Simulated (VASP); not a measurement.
Runs of VASP 6.6.1 on HfB. The structure is that of space group Fm-3m (No. 225), or close to it. The cells are those of the table. 

| cell | gap on the mesh (eV) | pressure (GPa) |
| --- | --- | --- |
| a = 3.226, b = 3.226, c = 3.185 Å, angles 60.4, 60.4, 59.2°, 2 atoms | none | 39.9 |
| a = 3.226, b = 3.226, c = 3.267 Å, angles 59.6, 59.6, 60.8°, 2 atoms | none | 32.0 |
| a = 3.103 Å, angles 60.0°, 2 atoms | none | (b) |
| a = 3.349 Å, angles 60.0°, 2 atoms | none | 6.8 |
| a = 3.228, b = 3.228, c = 3.103 Å, angles 61.3, 61.3, 57.5°, 2 atoms | none | 51.1 |
| a = 3.145, b = 3.145, c = 3.185 Å, angles 59.6, 59.6, 60.9°, 2 atoms | none | 58.0 |
| a = 3.308, b = 3.308, c = 3.267 Å, angles 60.4, 60.4, 59.2°, 2 atoms | none | (a) |

Alike in all rows: task single point; level PBEsol; potentials or basis VASP PAW PBE potentials, release 64 (Hf_pv, B); no spin polarisation; k mesh 18 × 18 × 18; cutoff (eV) 500; smearing gaussian 0.15 eV.

Problem. Fill in the values left out.

Solution. (a) 18.3; (b) 79.4.

Caveats: the PAW data sets were made with another functional, which shifts forces and pressure a little; spin-orbit coupling is left out, which moves the levels of the heavy elements; an odd number of electrons without spin polarisation forces a metal; a magnetic or distorted state may lie lower; the cell stands under pressure (at least some runs); the stress differs along the axes, from 30 to 45 GPa (at least some runs); the stress differs along the axes, from 27 to 42 GPa (at least some runs).

A k mesh can miss the band edges, and the runs leave out spin-orbit coupling on Hf.

A gap of «none» marks levels without a gap at the run's occupations.

Time and hardware: 7 timed runs behind this (PBEsol single point; inputs of 2 atoms) needed 13 to 96 s of wall time each (median 68 s), on one MPI rank of Intel Xeon (Emerald Rapids) or Intel Xeon 8481C. Launch command: `mpirun -np 1 vasp_std > vasp.out`. The hosts were shared with other jobs, which can slow a run.
